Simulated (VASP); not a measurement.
The system is Ga2SiS.

```
Ga Si S
1.0
     4.04731    0.04893   -0.04093
     0.04893    4.02772   -0.05885
    -0.10835   -0.15579   10.66729
Ga Si S
4 2 2
Direct
  0.00276 0.52716 0.11390
  0.98231 0.49738 0.61036
  0.51262 0.98969 0.38507
  0.49624 0.97692 0.88251
  0.99347 0.00706 0.50500
  0.02471 0.98687 0.00350
  0.49389 0.52531 0.24870
  0.49399 0.48961 0.75095
```

| Item | Value |
| --- | --- |
| Program | VASP 6.6.1 |
| Task | relaxation of cell and atoms |
| Functional | PBE |
| Potentials or basis | VASP PAW PBE potentials, release 64 (Ga_d, Si, S) |
| Cutoff | 600 eV |
| k mesh | 4 × 4 × 2 |
| Occupations | gaussian, width 0.1 eV |
| Spin | no spin polarisation |

At the start: pressure 3.0 GPa; volume 21.73 Å³/atom.

Where does the relaxation end?

Over 16 steps the energy falls by 56.3 meV/atom and the volume is 22.41 Å³/atom (+3.1 %); space group P-4m2 (No. 115, to 0.05 Å).

The path:
| step | energy change (eV) | largest force (eV/Å) | pressure (GPa) | volume (Å³) |
| --- | --- | --- | --- | --- |
| 1 | 0.0000 | 2.3007 | 2.98 | 173.81 |
| 2 | -0.3482 | 0.5926 | -1.37 | 184.13 |
| 3 | -0.3760 | 0.3996 | -0.68 | 181.75 |
| 4 | -0.4159 | 0.2997 | -0.15 | 179.98 |
| 5 | -0.4220 | 0.2893 | 0.14 | 179.03 |
| 6 | -0.4368 | 0.1502 | 0.11 | 178.98 |
| 7 | -0.4382 | 0.1549 | 0.11 | 178.96 |
| 8 | -0.4421 | 0.0886 | -0.09 | 179.39 |
| 9 | -0.4427 | 0.1428 | -0.16 | 179.59 |
| 10 | -0.4454 | 0.0812 | 0.04 | 179.08 |
| 11 | -0.4459 | 0.0976 | 0.16 | 178.76 |
| 12 | -0.4477 | 0.0620 | 0.00 | 179.12 |
| 13 | -0.4479 | 0.0701 | -0.06 | 179.26 |
| 14 | -0.4491 | 0.0492 | 0.04 | 179.12 |
| 15 | -0.4494 | 0.0718 | 0.06 | 179.05 |
| 16 | -0.4502 | 0.0245 | -0.03 | 179.25 |

Final structure:
```
Ga Si S
1.0
     4.09244    0.00204    0.00115
     0.00104    4.09509    0.00068
     0.00320   -0.00147   10.69610
Ga Si S
4 2 2
Cartesian
  0.0062 2.0492 1.2278
  4.0844 2.0525 6.5766
  2.0436 0.0057 4.1199
  2.0588 4.0867 9.4711
  4.0893 0.0038 5.3489
  0.0078 0.0019 0.0017
  2.0494 2.0467 2.6746
  2.0446 2.0418 8.0224
```

The PBE cell relaxation behind this (8 atoms in its input) took 19 min of wall time on one MPI rank of AMD EPYC 9R45 (Zen 5). Command: `mpirun -np 1 vasp_std > vasp.out`. The host was shared with other jobs.
